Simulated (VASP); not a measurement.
Here is a VASP 6.6.1 calculation.

File INCAR:

```
PREC     = Accurate       # precision mode
ENCUT    = 500            # plane-wave cutoff, eV
EDIFF    = 1E-7           # SCF threshold, eV
ISMEAR   = 0              # smearing method
SIGMA    = 0.2            # smearing width, eV
LREAL    = F              # projectors in reciprocal space
LASPH    = T              # aspherical terms in the spheres
NELM     = 120            # most SCF steps
ALGO     = Normal         # electronic algorithm
ISIF     = 3              # what is computed and relaxed
LWAVE    = F              # write WAVECAR
LCHARG   = F              # write CHGCAR
GGA      = PE             # functional
IBRION   = 2              # ionic algorithm
NSW      = 36             # ionic steps
EDIFFG   = -0.08          # ionic threshold
GGA_COMPAT= F            
NELMIN   = 4
```

Contents of KPOINTS:

```
Automatic mesh
0
Gamma
  3 3 3
```

Contents of POSCAR:

```
SiSn2
1.0
    0.0000000000      4.3351430700      4.3351430700
    4.3351430700      0.0000000000      4.3351430700
    4.3351430700      4.3351430700      0.0000000000
Si Sn
2 4
Direct
    0.0000000000      0.0000000000      0.0000000000
    0.2500000000      0.2500000000      0.2500000000
    0.6250000000      0.6250000000      0.6250000000
    0.1250000000      0.6250000000      0.6250000000
    0.6250000000      0.6250000000      0.1250000000
    0.6250000000      0.1250000000      0.6250000000
```

Potentials or basis: VASP PAW PBE potentials, release 64 (Si, Sn_d).

Run with:

```bash
$ cat potpaw_PBE.64/Si/POTCAR potpaw_PBE.64/Sn_d/POTCAR > POTCAR
$ mpirun -np 1 vasp_std > vasp.out
```

(1) Predict the space group after relaxing (to 0.1 Å).

(2) Predict the band gap on the k mesh.

(3) Estimate the relaxed volume.

## Answers

(1) Fd-3m (No. 227).

(2) zero (bands 32 and 33 overlap by 1.00 eV).

(3) 26.71 Å³/atom.

Caveat: the k points lie up to 0.42 Å⁻¹ apart in the final cell, too coarse for converged energies and pressures of a metal; spin-orbit coupling is left out, which moves the levels of the heavy elements.

Run time: the PBE cell relaxation behind this (6 atoms in its input) took 64 s on one MPI rank of Intel Xeon 8481C. The host was shared, so the time is rough.
